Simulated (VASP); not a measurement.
A run of VASP 6.6.1 is set up as follows.

INCAR

```
SYSTEM = Te2Pt
PREC = Accurate ; ENCUT = 400
EDIFF = 1E-6 ; ISMEAR = 0
SIGMA = 0.02 ; LREAL = .FALSE.
LASPH = .TRUE. ; NELM = 120
ALGO = Normal ; ISIF = 2
LWAVE = .FALSE. ; LCHARG = .TRUE.
LDIPOL = .TRUE. ; IDIPOL = 3
DIPOL = 0.5 0.5 0.500 ; GGA = PE
IVDW = 12 ; LELF = .TRUE.
LVHAR = .TRUE. ; LVACPOTAV = .TRUE.
NBANDS = 18 ; GGA_COMPAT = .FALSE.
NELMDL = -8
```

KPOINTS

```
regular mesh
0
G
  9 9 1
  0 0 0
```

POSCAR

```
Te2Pt
1.0
    3.9730000000      0.0000000000      0.0000000000
   -1.9865000000      3.4407189292      0.0000000000
    0.0000000000      0.0000000000     32.0000000000
Pt Te
1 2
Direct
    0.0000000000      0.0000000000      0.5000000000
    0.3333333333      0.6666666667      0.5474375000
    0.6666666667      0.3333333333      0.4525625000
```

Potentials or basis: VASP PAW PBE potentials, release 64 (Pt, Te).

Command:

```sh
$ cat potpaw_PBE.64/Pt/POTCAR potpaw_PBE.64/Te/POTCAR > POTCAR
$ mpirun -np 1 vasp_std > vasp.out
```

Q: Predict the band gap on the k mesh.

A: 0.34 eV (least direct gap 0.96 eV).

Q: Estimate the ionisation potential of the upper face.

A: 4.50 eV.

Q: Predict the largest force.

A: 1.082 eV/Å.

Forces in eV/Å, atoms in the order of the input:
```
Pt   0.000  0.000  0.000
Te   0.000  0.000 -1.082
Te   0.000  0.000  1.082
```

Caveat: spin-orbit coupling is left out, which moves the levels of the heavy elements.

Time and hardware: the PBE+D3(BJ) single point behind this (3 atoms in its input) needed 2.2 min of wall time on one MPI rank of Intel Xeon 8481C. The host was shared with other jobs.
